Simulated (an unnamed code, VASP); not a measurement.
## Be3PdCl3: VASP beside the unnamed code

```
CELL_PARAMETERS angstrom
4.94698 0.00000 0.00000
0.00000 4.94698 0.00000
0.00000 0.00000 4.94698
ATOMIC_POSITIONS crystal
Be 0.50000 0.00000 0.00000
Be 0.00000 0.50000 0.00000
Be 0.00000 0.00000 0.50000
Pd 0.00000 0.00000 0.00000
Cl 0.00000 0.50000 0.50000
Cl 0.50000 0.00000 0.50000
Cl 0.50000 0.50000 0.00000
```

Alike in both runs: task single point; functional PBE; k mesh 4 × 4 × 4; occupations gaussian, width 0.1 eV; collinear spin.

```csv
,VASP,unnamed code
version,VASP 6.6.1,unnamed code
potentials or method,"VASP PAW PBE potentials, release 64 (Be, Pd, Cl), cutoff 600 eV","scalar-relativistic, plane waves, PAW"
valence electrons in the cell,37,45
```

|  | VASP | unnamed code | unnamed code less VASP |
| --- | --- | --- | --- |
| gap on the k mesh at the Fermi level (eV) | none | none | - |
| pressure (GPa) | -6.3 | -6.3 | 0.00 |
| net moment per atom (μB) | 0.00 | 0.00 | 0.000 |

A gap of «none» marks a metal or a gap that the smearing closes. VASP's potentials hold 37 valence electrons a cell and the unnamed code's 45, so a difference there can come from the potentials and not from the codes. The unnamed code's warnings: seeded moment not kept.

Cost of the runs:

|  | VASP | unnamed code |
| --- | --- | --- |
| wall time | not given | 7 s |
| run on | 1 core | 1 thread |
| processor | Intel Xeon 6975P-C (Granite Rapids) | Intel Xeon Platinum 8488C (Sapphire Rapids) |
| launch command | `mpirun -np 1 vasp_std > vasp.out` | `dft run input.yaml --threads 1 --pin off --max-ram 2560MiB --backend cpu --events-out ev --progress --plain --runs-dir out` |

Each run was timed once on a host shared with other jobs, which can slow it. A time includes anything else that the run computed. The unnamed code was a development build. These times show the scale of the cost.
